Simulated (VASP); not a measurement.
Runs of VASP 6.6.1 on CaI. The structure is that of space group P-6m2 (No. 187), or close to it. The cells are those of the table. 

```csv
task,cell,gap on the mesh (eV),pressure (GPa)
single point,"a = 4.041, b = 4.041, c = 4.450 Å, angles 90.0, 90.0, 120.0°, 2 atoms",none,(a)
single point,"a = 4.140, b = 4.140, c = 4.576 Å, angles 90.0, 90.0, 120.0°, 2 atoms",none,0.0
relaxation of cell and atoms,"relaxed to 5 GPa from a = 4.147, b = 4.147, c = 4.576 Å, angles 90.0, 90.0, 120.0°, 2 atoms",none,5.0
relaxation of cell and atoms,"relaxed from a = 4.147, b = 4.147, c = 4.576 Å, angles 90.0, 90.0, 120.0°, 2 atoms",none,0.0
single point,"a = 4.290, b = 4.290, c = 4.806 Å, angles 90.0, 90.0, 120.0°, 2 atoms",none,-2.0
relaxation of cell and atoms,"relaxed to 10 GPa from a = 4.147, b = 4.147, c = 4.576 Å, angles 90.0, 90.0, 120.0°, 2 atoms",none,10.0
relaxation of cell and atoms,"relaxed to 2 GPa from a = 4.147, b = 4.147, c = 4.576 Å, angles 90.0, 90.0, 120.0°, 2 atoms",none,2.0
```

Alike in all rows: level PBE; potentials or basis VASP PAW PBE potentials, release 64 (Ca_sv, I); no spin polarisation; k mesh 8 × 8 × 7; cutoff (eV) 500; smearing fermi-dirac 0.1 eV.

Task: Fill in the values left out.

Result: (a) 2.1.

Caveats: spin-orbit coupling is left out, which moves the levels of the heavy elements; an odd number of electrons without spin polarisation forces a metal; a magnetic or distorted state may lie lower; the cell is relaxed towards a set pressure, so the run minimises the enthalpy, not the energy (at least some runs).

A k mesh can miss the band edges, and the runs leave out spin-orbit coupling on I.

A gap of «none» marks levels without a gap at the run's occupations.

Wall time of the runs with 2 atoms in the input: PBE single point (3 runs), 25 to 40 s each; PBE cell relaxation (4 runs), 39 s to 6 min each. They ran on one MPI rank of various AMD EPYC and Intel Xeon processors. Launch command: `mpirun -np 1 vasp_std > vasp.out`. The times give a sense of scale, and aren't a controlled comparison. The hosts were shared, so the times are rough.
